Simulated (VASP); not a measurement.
# AgCl (P6_3mc) in VASP: single point with PBE

Aim: the single point of AgCl with PBE.

Program: VASP 6.6.1. These are calculated values, not measurements. Logs are shortened: lines on timing, memory, paths and dates and some standing lists are left out, and cuts for length are marked.

### Step 1. The cell of the first run

The structure is hexagonal, space group P6_3mc (No. 186). The conventional cell has a = 4.174 Å, b = 4.174 Å, c = 6.795 Å, α = 90.00°, β = 90.00°, γ = 120.00°. Ag (site symmetry 3m) has 4 Cl at 2.55 to 2.56 Å within 3.4 Å. Within 3.4 Å of Cl (site symmetry 3m) lie 4 Ag at 2.55 to 2.56 Å.

### Step 2. Single point, PBE

INCAR

```
ALGO     = Normal         # electronic algorithm
EDIFF    = 1E-6           # SCF threshold, eV
ENCUT    = 500            # plane-wave cutoff, eV
GGA      = PE             # functional
GGA_COMPAT= False        
ISIF     = 2              # what is computed and relaxed
ISMEAR   = 0              # smearing method
LASPH    = True           # aspherical terms in the spheres
LCHARG   = True           # write CHGCAR
LELF     = True           # ELF
LREAL    = False          # projectors in reciprocal space
LVHAR    = True         
LWAVE    = False          # write WAVECAR
NBANDS   = 26             # bands
NELM     = 120            # most SCF steps
PREC     = Accurate       # precision mode
SIGMA    = 0.1            # smearing width, eV
```

KPOINTS

```
k-points
0
Gamma
  6 6 4
```

POSCAR

```
AgCl
1.0
    4.1744995511      0.0000000000      0.0000000000
   -2.0872497756      3.6152226594      0.0000000000
    0.0000000000      0.0000000000      6.7948703456
Ag Cl
2 2
Direct
    0.6666666667      0.3333333333      0.5002641353
    0.3333333333      0.6666666667      0.0002641353
    0.6666666667      0.3333333333      0.8767358647
    0.3333333333      0.6666666667      0.3767358647
```

Potentials or basis: VASP PAW PBE potentials, release 64 (Ag, Cl).

On the command line:

```bash
$ cat potpaw_PBE.64/Ag/POTCAR potpaw_PBE.64/Cl/POTCAR > POTCAR
$ mpirun -np 1 vasp_std > vasp.out
```

OUTCAR:

```text
EDIFF = 1E-6
   ENCUT = 500
   GGA = PE
   ISIF = 2
   ISMEAR = 0
   LASPH = True
   LREAL = False
   NELM = 120
   PREC = Accurate

 ion  position               nearest neighbor table
   1  0.667  0.333  0.500-   4 2.55   4 2.55   4 2.55   3 2.56
   2  0.333  0.667  0.000-   3 2.55   3 2.55   3 2.55   4 2.56
   3  0.667  0.333  0.877-   2 2.55   2 2.55   2 2.55   1 2.56
   4  0.333  0.667  0.377-   1 2.55   1 2.55   1 2.55   2 2.56

  LATTYP: Found a hexagonal cell.
 ALAT       =     4.1744995511
 C/A-ratio  =     1.6277089655

  Lattice vectors:

 A1 = (   4.1744995511,   0.0000000000,   0.0000000000)
 A2 = (  -2.0872497756,   3.6152226594,   0.0000000000)
 A3 = (   0.0000000000,   0.0000000000,   6.7948703456)

Analysis of symmetry for initial positions (statically):
=====================================================================
 Subroutine PRICEL returns:
 Original cell was already a primitive cell.

 Routine SETGRP: Setting up the symmetry group for a
 hexagonal supercell.

 Subroutine GETGRP returns: Found 12 space group operations
 (whereof  6 operations were pure point group operations)
 out of a pool of 24 trial point group operations.

The static configuration has the point symmetry C_3v.
 The point group associated with its full space group is C_6v.

Analysis of symmetry for dynamics (positions and initial velocities):
=====================================================================
 Subroutine PRICEL returns:
 Original cell was already a primitive cell.

 Routine SETGRP: Setting up the symmetry group for a
 hexagonal supercell.

 Subroutine GETGRP returns: Found 12 space group operations
 (whereof  6 operations were pure point group operations)
 out of a pool of 24 trial point group operations.

The dynamic configuration has the point symmetry C_3v.
 The point group associated with its full space group is C_6v.

 Subroutine INISYM returns: Found 12 space group operations
 (whereof  6 operations are pure point group operations),
 and found     1 'primitive' translations

----------------------------------------------------------------------------------------

                                     Primitive cell

  volume of cell :     102.5465

  direct lattice vectors                    reciprocal lattice vectors
     4.174499551  0.000000000  0.000000000     0.239549672  0.138304068  0.000000000
    -2.087249776  3.615222659  0.000000000     0.000000000  0.276608136  0.000000000
     0.000000000  0.000000000  6.794870346     0.000000000  0.000000000  0.147169843

  length of vectors
     4.174499551  4.174499551  6.794870346     0.276608136  0.276608136  0.147169843

  position of ions in fractional coordinates (direct lattice)
     0.666666667  0.333333333  0.500264135
     0.333333333  0.666666667  0.000264135
     0.666666667  0.333333333  0.876735865
     0.333333333  0.666666667  0.376735865

  ion indices of the primitive-cell ions
   primitive index   ion index
                 1           1
                 2           2
                 3           3
                 4           4

----------------------------------------------------------------------------------------

 KPOINTS: k-points

Automatic generation of k-mesh.
 Grid dimensions read from file:
 generate k-points for:    6    6    4

 Generating k-lattice:

  Cartesian coordinates                     Fractional coordinates (reciprocal lattice)
     0.039924945  0.023050678  0.000000000     0.166666667  0.000000000  0.000000000
     0.000000000  0.046101356  0.000000000     0.000000000  0.166666667  0.000000000
     0.000000000  0.000000000  0.036792461     0.000000000  0.000000000  0.250000000

  Length of vectors
     0.046101356  0.046101356  0.036792461

  Shift w.r.t. Gamma in fractional coordinates (k-lattice)
     0.000000000  0.000000000  0.000000000

 Subroutine IBZKPT returns following result:
 ===========================================

 Found     21 irreducible k-points:

 Following reciprocal coordinates:
            Coordinates               Weight
  0.000000  0.000000  0.000000      1.000000
  0.166667 -0.000000  0.000000      6.000000
  0.333333  0.000000  0.000000      6.000000
  0.500000  0.000000  0.000000      3.000000
  0.166667  0.166667  0.000000      6.000000
  0.333333  0.166667  0.000000     12.000000
[... 13 lines left out ...]
  0.333333  0.166667  0.500000     12.000000
  0.333333  0.333333  0.500000      2.000000
   k-points           NKPTS =     21   k-points in BZ     NKDIM =     21   number of bands    NBANDS=     26
   number of dos      NEDOS =    301   number of ions     NIONS =      4
   total plane-waves  NPLWV =  45000
   dimension x,y,z NGX =    30 NGY =   30 NGZ =   50
   dimension x,y,z NGXF=    60 NGYF=   60 NGZF=  100
   ions per type =               2   2
   NGX,Y,Z   is equivalent  to a cutoff of  11.95, 11.95, 12.23 a.u.
   NGXF,Y,Z  is equivalent  to a cutoff of  23.89, 23.89, 24.47 a.u.
 SYSTEM =  unknown system
   PREC   = accura    normal or accurate (medium, high low for compatibility)
   ISTART =      0    job   : 0-new  1-cont  2-samecut
   ICHARG =      2    charge: 1-file 2-atom 10-const
   ISPIN  =      1    spin polarized calculation?
   LNONCOLLINEAR =      F non collinear calculations
   LSORBIT =      F    spin-orbit coupling
   LASPH  =      T    aspherical Exc in radial PAW
   ENCUT  =  500.0 eV  36.75 Ry    6.06 a.u.   7.61  7.61 12.39*2*pi/ulx,y,z
   NELM   =    120;   NELMIN=  2; NELMDL= -5     # of ELM steps
   EDIFF  = 0.1E-05   stopping-criterion for ELM
   LREAL  =      F    real-space projection
   EDIFFG = 0.1E-04   stopping-criterion for IOM
   NSW    =      0    number of steps for IOM
   IBRION =     -1    ionic relax: 0-MD 1-quasi-New 2-CG
   NFREE  =      0    steps in history (QN), initial steepest desc. (CG)
   ISIF   =      2    stress and relaxation
   ISYM   =      2    0-nonsym 1-usesym 2-fastsym
   POTIM  = 0.5000    time-step for ionic-motion
   TEBEG  =    0.0;   TEEND  =   0.0 temperature during run
   PSTRESS=    0.0 pullay stress
   NELECT =      36.0000    total number of electrons
   NUPDOWN=      -1.0000    fix difference up-down
   EMIN   =  10.00;   EMAX   =-10.00  energy-range for DOS
   EFERMI =   0.00;   METHOD = LEGACY
   ISMEAR =     0;   SIGMA  =   0.10  broadening in eV -4-tet -1-fermi 0-gaus
   EFERMI_NEDOS =   21; number of points for ismear=-14 and -15
   IALGO  =     38    algorithm
   IMIX   =      4    mixing-type and parameters
     AMIX     =   0.40;   BMIX     =  1.00
     AMIX_MAG =   1.60;   BMIX_MAG =  1.00
  volume/ion in A,a.u.               =      25.64       173.00
  Fermi-wavevector in a.u.,A,eV,Ry     =   1.154876  2.182400 18.146623  1.333739
  Thomas-Fermi vector in A             =   2.291509
   LORBIT       =      0    0 simple, 1 ext, 2 COOP (PROOUT), +10 PAW based schemes
   GGA     = PE    functional components
   LHFCALC =     F    Hartree Fock is set to
   AEXX    =    0.0000 exact exchange contribution
   IVDW    =     0    specifies the selected vdW correction
   LEPSILON=     F    determine dielectric tensor
   LRPA    =     F    only Hartree local field effects (RPA)
 non-spin polarized calculation
 Gauss-broadening in eV      SIGMA  =   0.10
  energy-cutoff  :      500.00
  volume of cell :      102.55
 maximum number of plane-waves:      2641
   NGX = 15   NGY = 15   NGZ = 25

 number of electron      35.9999989 magnetization

 Free energy of the ion-electron system (eV)
  ---------------------------------------------------
  ext. energy  EPLUGINS =         0.00000000
  ---------------------------------------------------
  free energy    TOTEN  =       -10.83933980 eV

  energy without entropy =      -10.83933980  energy(sigma->0) =      -10.83933980

 E-fermi :   2.7154     XC(G=0):  -8.7574

 val. band max:        2.2583796503   @ k =   0.0000   0.0000   0.0000
 cond. band min:       3.4703553654   @ k =   0.0000   0.0000   0.0000
 fundamental gap:      1.2119757150
 Fermi energy:         2.7153941721

 k-point     1 :       0.0000    0.0000    0.0000
  band No.  band energies     occupation
      1     -12.8989      2.00000
      2     -12.6904      2.00000
      3      -2.2350      2.00000
      4      -2.1323      2.00000
      5      -2.1323      2.00000
      6      -2.1094      2.00000
[... 18 lines left out ...]
     25      11.0799      0.00000
     26      11.0799      0.00000

 k-point     2 :       0.1667   -0.0000    0.0000
  band No.  band energies     occupation
      1     -12.8535      2.00000
      2     -12.6697      2.00000
      3      -2.2319      2.00000
      4      -2.1143      2.00000
      5      -2.0783      2.00000
      6      -2.0710      2.00000
[... 18 lines left out ...]
     25      10.9552      0.00000
     26      11.4190      0.00000

 k-point     3 :       0.3333    0.0000    0.0000
  band No.  band energies     occupation
      1     -12.7544      2.00000
      2     -12.6349      2.00000
      3      -2.3371      2.00000
      4      -2.1524      2.00000
      5      -1.9763      2.00000
      6      -1.9092      2.00000
[... 18 lines left out ...]
     25      11.3170      0.00000
     26      12.1128      0.00000

 k-point     4 :       0.5000    0.0000    0.0000
  band No.  band energies     occupation
      1     -12.6943      2.00000
      2     -12.6272      2.00000
      3      -2.3177      2.00000
      4      -2.2519      2.00000
      5      -1.9300      2.00000
      6      -1.8130      2.00000
[... 18 lines left out ...]
     25      11.6201      0.00000
     26      12.5430      0.00000
[... 409 lines left out ...]
      1     -12.7106      2.00000
      2     -12.7106      2.00000
      3      -2.3622      2.00000
      4      -2.3622      2.00000
      5      -1.9795      2.00000
      6      -1.9795      2.00000
[... 18 lines left out ...]
     25      11.1871      0.00000
     26      11.1871      0.00000

 k-point    20 :       0.3333    0.1667    0.5000
  band No.  band energies     occupation
      1     -12.6593      2.00000
      2     -12.6593      2.00000
      3      -2.3572      2.00000
      4      -2.3572      2.00000
      5      -1.9198      2.00000
      6      -1.9198      2.00000
[... 18 lines left out ...]
     25      11.6188      0.00000
     26      11.6188      0.00000

 k-point    21 :       0.3333    0.3333    0.5000
  band No.  band energies     occupation
      1     -12.6424      2.00000
      2     -12.6424      2.00000
      3      -2.2315      2.00000
      4      -2.2315      2.00000
      5      -2.0084      2.00000
      6      -2.0084      2.00000
[... 18 lines left out ...]
     25      12.4406      0.00000
     26      12.4406      0.00000

------------------------ aborting loop because EDIFF is reached ----------------------------------------

  FORCE on cell =-STRESS in cart. coord.  units (eV):
  Direction    XX          YY          ZZ          XY          YZ          ZX
  --------------------------------------------------------------------------------------
  -------------------------------------------------------------------------------------
  Total        1.8815265      1.8815265      1.8075012     -0.0000000      0.0000000      0.0000000
  in kB       29.3968152     29.3968152     28.2402497     -0.0000000      0.0000000      0.0000000
  external PRESSURE =      29.0112933 kB  Pullay stress =       0.0000000 kB

 VOLUME and BASIS-vectors are now :
 -----------------------------------------------------------------------------
  energy-cutoff  :      500.00
  volume of cell :      102.55
      direct lattice vectors                 reciprocal lattice vectors
     4.174499551  0.000000000  0.000000000     0.239549672  0.138304068  0.000000000
    -2.087249776  3.615222659  0.000000000     0.000000000  0.276608136  0.000000000
     0.000000000  0.000000000  6.794870346     0.000000000  0.000000000  0.147169843

 POSITION                                       TOTAL-FORCE (eV/Angst)
 -----------------------------------------------------------------------------------
      2.08725      1.20507      3.39923         0.000000      0.000000      0.002593
     -0.00000      2.41015      0.00179        -0.000000      0.000000      0.002593
      2.08725      1.20507      5.95731        -0.000000      0.000000     -0.002593
     -0.00000      2.41015      2.55987         0.000000     -0.000000     -0.002593
 -----------------------------------------------------------------------------------
    total drift:                               -0.000000      0.000000      0.000409

  FREE ENERGIE OF THE ION-ELECTRON SYSTEM (eV)
  ---------------------------------------------------
  free  energy   TOTEN  =       -10.8393397955 eV

  energy  without entropy=      -10.8393397955  energy(sigma->0) =      -10.83933980
```

It took 89 s on 1 thread of Intel Xeon 8259CL, shared host; peak memory 0.22 GiB.

Results:

```
Free energy            : -10.8393 eV
Pressure               : 2.9 GPa
Band gap on the k mesh : 1.21 eV
```

Forces in eV/Å, atoms in the order of the input:
```
Ag   0.000  0.000  0.003
Ag   0.000  0.000  0.003
Cl   0.000  0.000 -0.003
Cl   0.000  0.000 -0.003
```
